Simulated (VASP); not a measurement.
Crystal: SrO.

```
CELL_PARAMETERS angstrom
0.00000 2.56630 2.56630
2.56630 0.00000 2.56630
2.56630 2.56630 0.00000
ATOMIC_POSITIONS crystal
Sr 0.50000 0.50000 0.50000
O 0.00000 0.00000 0.00000
```

| Property | Result |
| --- | --- |
| Program | VASP 6.6.1 |
| Task | relaxation of cell and atoms |
| Functional | PBE |
| Potentials or basis | VASP PAW PBE potentials, release 64 (Sr_sv, O) |
| Cutoff | 600 eV |
| k mesh | 8 × 8 × 8 |
| Occupations | gaussian, width 0.01 eV |
| Spin | no spin polarisation |

At the start: pressure 3.8 GPa; volume 16.90 Å³/atom.

Problem. Where does the relaxation end?

Solution. Over 3 steps the energy falls by 8.2 meV/atom and the volume is 17.62 Å³/atom (+4.2 %); space group Fm-3m (No. 225, to 0.1 Å) before and after.

Step by step:
| step | energy change (eV) | largest force (eV/Å) | pressure (GPa) | volume (Å³) |
| --- | --- | --- | --- | --- |
| 1 | 0.0000 | 0.0000 | 3.83 | 33.80 |
| 2 | -0.0140 | 0.0000 | -1.33 | 35.82 |
| 3 | -0.0165 | 0.0000 | 0.01 | 35.23 |

Final structure:
```yaml
crystal:
  lattice:
    - [0.00000, 2.60197, 2.60197]
    - [2.60197, 0.00000, 2.60197]
    - [2.60197, 2.60197, 0.00000]
  atoms:
    - { symbol: Sr, position: [0.50000, 0.50000, 0.50000] }
    - { symbol: O, position: [0.00000, 0.00000, 0.00000] }
```

Time and hardware: the PBE cell relaxation behind this (2 atoms in its input) took 79 s (wall time) on one MPI rank of Intel Xeon 8259CL. Command: `mpirun -np 1 vasp_std > vasp.out`. The host was shared, so the time is rough.
